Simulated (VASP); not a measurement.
# Sb (Fm-3m) in VASP: a series of runs

The runs below take Sb through single point, with PBE.

Program: VASP 6.6.1. These are calculated values, not measurements. Logs are shortened: lines on timing, memory, paths and dates and some standing lists are left out, and cuts for length are marked.

## (1) The cell of the first run

It takes space group Fm-3m (No. 225, cubic). Conventional cell: a = 4.791 Å, b = 4.791 Å, c = 4.791 Å, α = 90.00°, β = 90.00°, γ = 90.00°. Within 4.5 Å of Sb (site symmetry m-3m) lie 12 Sb at 3.39 Å.

This isn't the form of Sb at room conditions, which is rhombohedral.

## (2) Single point, PBE

File INCAR:

```
PREC = Accurate
ENCUT = 520
EDIFF = 1E-7
ISMEAR = -1
SIGMA = 0.06122561905347299
LREAL = False
LASPH = True
NELM = 80
ALGO = Normal
ISIF = 2
LWAVE = False
LCHARG = True
GGA = PE
LELF = True
LVHAR = True
NBANDS = 8
```

File KPOINTS:

```
regular mesh
0
Gamma
  39 39 39
```

File POSCAR:

```
Sb
1.0
    0.0000000000      2.3955168042      2.3955168042
    2.3955168042      0.0000000000      2.3955168042
    2.3955168042      2.3955168042      0.0000000000
Sb
1
Direct
    0.0000000000      0.0000000000      0.0000000000
```

Potentials or basis: VASP PAW PBE potentials, release 64 (Sb).

Command:

```console
$ cat potpaw_PBE.64/Sb/POTCAR > POTCAR
$ mpirun -np 1 vasp_std > vasp.out
```

OUTCAR:

```text
PREC = Accurate
   ENCUT = 520
   EDIFF = 1E-7
   ISMEAR = -1
   LREAL = False
   LASPH = True
   NELM = 80
   ISIF = 2
   GGA = PE

 ion  position               nearest neighbor table
   1  0.000  0.000  0.000-

  LATTYP: Found a face centered cubic cell.
 ALAT       =     4.7910336084

  Lattice vectors:

 A1 = (   0.0000000000,   2.3955168042,   2.3955168042)
 A2 = (   2.3955168042,   0.0000000000,   2.3955168042)
 A3 = (   2.3955168042,   2.3955168042,   0.0000000000)

Analysis of symmetry for initial positions (statically):
=====================================================================
 Subroutine PRICEL returns:
 Original cell was already a primitive cell.

 Routine SETGRP: Setting up the symmetry group for a
 face centered cubic supercell.

 Subroutine GETGRP returns: Found 48 space group operations
 (whereof 48 operations were pure point group operations)
 out of a pool of 48 trial point group operations.

The static configuration has the point symmetry O_h .

Analysis of symmetry for dynamics (positions and initial velocities):
=====================================================================
 Subroutine PRICEL returns:
 Original cell was already a primitive cell.

 Routine SETGRP: Setting up the symmetry group for a
 face centered cubic supercell.

 Subroutine GETGRP returns: Found 48 space group operations
 (whereof 48 operations were pure point group operations)
 out of a pool of 48 trial point group operations.

The dynamic configuration has the point symmetry O_h .

 Subroutine INISYM returns: Found 48 space group operations
 (whereof 48 operations are pure point group operations),
 and found     1 'primitive' translations

----------------------------------------------------------------------------------------

                                     Primitive cell

  volume of cell :      27.4933

  direct lattice vectors                    reciprocal lattice vectors
     0.000000000  2.395516804  2.395516804    -0.208723228  0.208723228  0.208723228
     2.395516804  0.000000000  2.395516804     0.208723228 -0.208723228  0.208723228
     2.395516804  2.395516804  0.000000000     0.208723228  0.208723228 -0.208723228

  length of vectors
     3.387772353  3.387772353  3.387772353     0.361519236  0.361519236  0.361519236

[... 77 lines left out ...]
   NELM   =     80;   NELMIN=  2; NELMDL= -5     # of ELM steps
   EDIFF  = 0.1E-06   stopping-criterion for ELM
   LREAL  =      F    real-space projection
   EDIFFG = 0.1E-05   stopping-criterion for IOM
   NSW    =      0    number of steps for IOM
   IBRION =     -1    ionic relax: 0-MD 1-quasi-New 2-CG
   NFREE  =      0    steps in history (QN), initial steepest desc. (CG)
   ISIF   =      2    stress and relaxation
   ISYM   =      2    0-nonsym 1-usesym 2-fastsym
   POTIM  = 0.5000    time-step for ionic-motion
   TEBEG  =    0.0;   TEEND  =   0.0 temperature during run
   PSTRESS=    0.0 pullay stress
   NELECT =       5.0000    total number of electrons
   NUPDOWN=      -1.0000    fix difference up-down
   EMIN   =  10.00;   EMAX   =-10.00  energy-range for DOS
   EFERMI =   0.00;   METHOD = LEGACY
   ISMEAR =    -1;   SIGMA  =   0.06  broadening in eV -4-tet -1-fermi 0-gaus
   EFERMI_NEDOS =   21; number of points for ismear=-14 and -15
   IALGO  =     38    algorithm
   IMIX   =      4    mixing-type and parameters
     AMIX     =   0.40;   BMIX     =  1.00
     AMIX_MAG =   1.60;   BMIX_MAG =  1.00
  volume/ion in A,a.u.               =      27.49       185.53
  Fermi-wavevector in a.u.,A,eV,Ry     =   0.927518  1.752755 11.704948  0.860289
  Thomas-Fermi vector in A             =   2.053596
   LORBIT       =      0    0 simple, 1 ext, 2 COOP (PROOUT), +10 PAW based schemes
   GGA     = PE    functional components
   LHFCALC =     F    Hartree Fock is set to
   AEXX    =    0.0000 exact exchange contribution
   IVDW    =     0    specifies the selected vdW correction
   LEPSILON=     F    determine dielectric tensor
   LRPA    =     F    only Hartree local field effects (RPA)
 non-spin polarized calculation
  energy-cutoff  :      520.00
  volume of cell :       27.49
 maximum number of plane-waves:       757
 NGX is ok and might be reduce to    28

 number of electron       5.0000000 magnetization

 Free energy of the ion-electron system (eV)
  ---------------------------------------------------
  ext. energy  EPLUGINS =         0.00000000
  ---------------------------------------------------
  free energy    TOTEN  =        -3.82591692 eV

  energy without entropy =       -3.81697401  energy(sigma->0) =       -3.82144547

 E-fermi :   8.2777     XC(G=0): -10.1431

 val. band max:        8.2760543507   @ k =  -0.4359   0.2051   0.0256
 cond. band min:       8.2822122858   @ k =   0.2564   0.0769   0.0256
 fundamental gap:      0.0061579351
 Fermi energy:         8.2776924904

 k-point     1 :       0.0000    0.0000    0.0000
  band No.  band energies     occupation
      1      -4.5090      2.00000
      2      13.4231      0.00000
      3      13.4231      0.00000
      4      13.4231      0.00000
      5      18.1412      0.00000
      6      18.1412      0.00000
      7      18.1412      0.00000
      8      18.4990      0.00000
[... 243 lines left out ...]
 k-point    24 :       0.1026    0.0256    0.0000
  band No.  band energies     occupation
      1      -4.3264      2.00000
      2      11.9291      0.00000
      3      13.0234      0.00000
      4      13.2752      0.00000
      5      17.1110      0.00000
      6      18.4067      0.00000
      7      18.6919      0.00000
      8      20.2691      0.00000

 [... further k-points ...]

------------------------ aborting loop because EDIFF is reached ----------------------------------------

  FORCE on cell =-STRESS in cart. coord.  units (eV):
  Direction    XX          YY          ZZ          XY          YZ          ZX
  --------------------------------------------------------------------------------------
  -------------------------------------------------------------------------------------
  Total       -0.0276275     -0.0276275     -0.0276275      0.0000000     -0.0000000      0.0000000
  in kB       -1.6099935     -1.6099935     -1.6099935      0.0000000     -0.0000000      0.0000000
  external PRESSURE =      -1.6099935 kB  Pullay stress =       0.0000000 kB

 VOLUME and BASIS-vectors are now :
 -----------------------------------------------------------------------------
  energy-cutoff  :      520.00
  volume of cell :       27.49
      direct lattice vectors                 reciprocal lattice vectors
     0.000000000  2.395516804  2.395516804    -0.208723228  0.208723228  0.208723228
     2.395516804  0.000000000  2.395516804     0.208723228 -0.208723228  0.208723228
     2.395516804  2.395516804  0.000000000     0.208723228  0.208723228 -0.208723228

 POSITION                                       TOTAL-FORCE (eV/Angst)
 -----------------------------------------------------------------------------------
      0.00000      0.00000      0.00000        -0.000000     -0.000000      0.000000
 -----------------------------------------------------------------------------------
    total drift:                                0.000000      0.000000      0.000000

  FREE ENERGIE OF THE ION-ELECTRON SYSTEM (eV)
  ---------------------------------------------------
  free  energy   TOTEN  =        -3.8259169239 eV

  energy  without entropy=       -3.8169740081  energy(sigma->0) =       -3.82144547
```

Run time: 2.4 min. Hardware: 1 thread of Intel Xeon 6975P-C (Granite Rapids), shared host; peak memory 0.42 GiB.

What came out:

| Item | Value |
| --- | --- |
| Free energy | -3.8259 eV |
| Pressure | -0.2 GPa |
| Band gap on the k mesh | zero (an odd number of electrons rules out a gap without spin polarisation) |

Levels at points of the mesh, in eV from the Fermi level:
```
           k point  band 1  band 2  band 3  band 4  band 5  band 6  band 7
(0.00, 0.00, 0.00)  -12.79    5.15    5.15    5.15    9.86    9.86    9.86
```

Caveat: spin-orbit coupling is left out, which moves the levels of the heavy elements; an odd number of electrons without spin polarisation forces a metal; a magnetic or distorted state may lie lower.

## (3) Single point, PBE

This run uses another cell than the first one, of 28.04 Å³/atom.

File INCAR:

```
PREC = Accurate ; ENCUT = 520
EDIFF = 1E-7 ; ISMEAR = -1
SIGMA = 0.06122561905347299 ; LREAL = F
LASPH = T ; NELM = 100
ALGO = Normal ; ISIF = 2
LWAVE = F ; LCHARG = F
GGA = PE ; NBANDS = 8
```

File KPOINTS:

```
Automatic mesh
0
Gamma
  39 39 39
```

File POSCAR:

```
Sb
1.0
    0.0000000000      2.4113816163      2.4113816163
    2.4113816163      0.0000000000      2.4113816163
    2.4113816163      2.4113816163      0.0000000000
Sb
1
Direct
    0.0000000000      0.0000000000      0.0000000000
```

Potentials or basis: VASP PAW PBE potentials, release 64 (Sb).

Command:

```console
$ cat potpaw_PBE.64/Sb/POTCAR > POTCAR
$ mpirun -np 1 vasp_std > vasp.out
```

It took 1.9 min on 1 thread of Intel Xeon 6975P-C (Granite Rapids), shared host; peak memory 0.43 GiB.

It converged, with:

```yaml
Free_energy: -3.8234 eV
Pressure: -1.3 GPa
Band_gap_on_the_k_mesh: zero (an odd number of electrons rules out a gap without spin polarisation)
```

Levels at points of the mesh, in eV from the Fermi level:
```csv
k point,band 1,band 2,band 3,band 4,band 5
"(0.00, 0.00, 0.00)",-12.64,5.00,5.00,5.00,9.80
```

Caveat: spin-orbit coupling is left out, which moves the levels of the heavy elements; an odd number of electrons without spin polarisation forces a metal; a magnetic or distorted state may lie lower.

## (4) Single point, PBE

This run uses another cell than the first one, of 28.59 Å³/atom.

File INCAR:

```
PREC = Accurate
ENCUT = 520
EDIFF = 1E-6
ISMEAR = -1
SIGMA = 0.06122561905347299
LREAL = False
LASPH = True
NELM = 60
ALGO = Normal
ISIF = 2
LWAVE = False
LCHARG = True
GGA = PE
LELF = True
LVHAR = True
NBANDS = 8
```

KPOINTS is that of step 3.

File POSCAR:

```
Sb
1.0
    0.0000000000      2.4270403772      2.4270403772
    2.4270403772      0.0000000000      2.4270403772
    2.4270403772      2.4270403772      0.0000000000
Sb
1
Direct
    0.0000000000      0.0000000000      0.0000000000
```

Command:

```console
$ cat potpaw_PBE.64/Sb/POTCAR > POTCAR
$ mpirun -np 1 vasp_std > vasp.out
```

Run time: 1.9 min. Hardware: 1 thread of Intel Xeon 6975P-C (Granite Rapids), shared host; peak memory 0.45 GiB.

Results (log left out):

- Free energy: -3.8174 eV
- Pressure: -2.3 GPa
- Band gap on the k mesh: zero (an odd number of electrons rules out a gap without spin polarisation)

Levels at points of the mesh, in eV from the Fermi level:
```
           k point  band 1  band 2  band 3  band 4  band 5
(0.00, 0.00, 0.00)  -12.49    4.87    4.87    4.87    9.74
```

Caveat: spin-orbit coupling is left out, which moves the levels of the heavy elements; an odd number of electrons without spin polarisation forces a metal; a magnetic or distorted state may lie lower.

## (5) The runs side by side

```csv
cell,gap on the mesh (eV),pressure (GPa)
"a = 3.388 Å, angles 60.0°, 1 atom",none,-0.2
"a = 3.410 Å, angles 60.0°, 1 atom",none,-1.3
"a = 3.432 Å, angles 60.0°, 1 atom",none,-2.3
```

Alike in all rows: task single point; level PBE; potentials or basis VASP PAW PBE potentials, release 64 (Sb); no spin polarisation; k mesh 39 × 39 × 39; cutoff (eV) 520; smearing fermi-dirac 0.0612256 eV.

Caveats: spin-orbit coupling is left out, which moves the levels of the heavy elements; an odd number of electrons without spin polarisation forces a metal; a magnetic or distorted state may lie lower.

Total energies depend on the potentials used, so only differences within one code and one set of settings carry meaning.
